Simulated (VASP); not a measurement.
Set up this calculation in VASP 6.6.1, as the native input.

| Property | Result |
| --- | --- |
| Task | single point |
| Functional | PBE |
| Potentials or basis | VASP PAW PBE potentials, release 64 (Si, O) |
| Cutoff | 600 eV |
| k mesh | 6 × 6 × 6 |
| Occupations | gaussian, width 0.2 eV |
| Spin | no spin polarisation |
| Dipole correction | no |
| Further INCAR settings | ALGO = Normal; EDIFF = 1e-06; NBANDS = 19 |

The structure of SiO3 lies in POSCAR:

```
SiO3
1.0
    3.2078066054      0.0000000000      0.0000000000
    0.0000000000      3.2078066054      0.0000000000
    0.0000000000      0.0000000000      3.2078066054
Si O
1 3
Direct
    0.5000000000      0.5000000000      0.5000000000
    0.5000000000      0.0000000000      0.0000000000
    0.0000000000      0.5000000000      0.0000000000
    0.0000000000      0.0000000000      0.5000000000
```

The input as run:

INCAR

```
ALGO = Normal
EDIFF = 1E-6
ENCUT = 600
GGA = PE
GGA_COMPAT = F
ISIF = 2
ISMEAR = 0
LASPH = T
LCHARG = F
LREAL = F
LWAVE = F
NBANDS = 19
NELM = 120
PREC = Accurate
SIGMA = 0.2
```

KPOINTS

```
k-points
0
Gamma
  6 6 6
```

Potentials or basis: VASP PAW PBE potentials, release 64 (Si, O).

Run with:

```sh
$ cat potpaw_PBE.64/Si/POTCAR potpaw_PBE.64/O/POTCAR > POTCAR
$ mpirun -np 1 vasp_std > vasp.out
```

Results of the run:

```json
{"Pressure": "-0.1 GPa", "Band gap on the k mesh": "zero (band 11 reaches 7.51 eV, above the bottom of band 12 at 7.06 eV)"}
```

Run time: 6.7 s on 1 thread of Intel(R) Xeon(R) 6975P-C (Granite Rapids), on a shared host, peak memory 0.15 GiB.
